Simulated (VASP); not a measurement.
Here is a VASP 6.6.1 calculation.

The input INCAR:

```
PREC     = Accurate       # precision mode
ENCUT    = 520            # plane-wave cutoff, eV
EDIFF    = 1E-6           # SCF threshold, eV
ISMEAR   = 0              # smearing method
SIGMA    = 0.05           # smearing width, eV
LREAL    = F              # projectors in reciprocal space
LASPH    = T              # aspherical terms in the spheres
NELM     = 120            # most SCF steps
ALGO     = Normal         # electronic algorithm
ISIF     = 2              # what is computed and relaxed
LWAVE    = F              # write WAVECAR
LCHARG   = F              # write CHGCAR
LDIPOL   = T            
IDIPOL   = 3            
DIPOL    = 0.5 0.5 0.256
GGA      = PE             # functional
IVDW     = 12             # dispersion correction
NBANDS   = 20             # bands
GGA_COMPAT= F            
NELMDL   = -8
```

Contents of KPOINTS:

```
Automatic mesh
0
Gamma
  9 9 1
```

Contents of POSCAR:

```
SnO2
1.0
    3.0899078398      0.0000000000      0.0000000000
   -1.5449539199      2.6759386846      0.0000000000
    0.0000000000      0.0000000000     22.4214588800
Sn O
1 2
Direct
    0.0000000000      0.0000000000      0.2555750164
    0.3333333333      0.6666666667      0.3104494439
    0.3333333333      0.6666666667      0.2007005888
```

Potentials or basis: VASP PAW PBE potentials, release 64 (Sn_d, O).

Launch:

```console
$ cat potpaw_PBE.64/Sn_d/POTCAR potpaw_PBE.64/O/POTCAR > POTCAR
$ mpirun -np 1 vasp_std > vasp.out
```

Question: What does it give for the dispersion energy per atom?

Answer: -0.124 eV.

Question: What does it give for the largest force?

Answer: 0.074 eV/Å.

Forces on the atoms (eV/Å):
```
Sn   0.000  0.000  0.000
O    0.000  0.000  0.074
O    0.000  0.000 -0.074
```

The PBE+D3(BJ) single point behind this (3 atoms in its input) took 80 s (wall time) on one MPI rank of Intel Xeon 8481C. The host was shared with other jobs, which can slow a run.
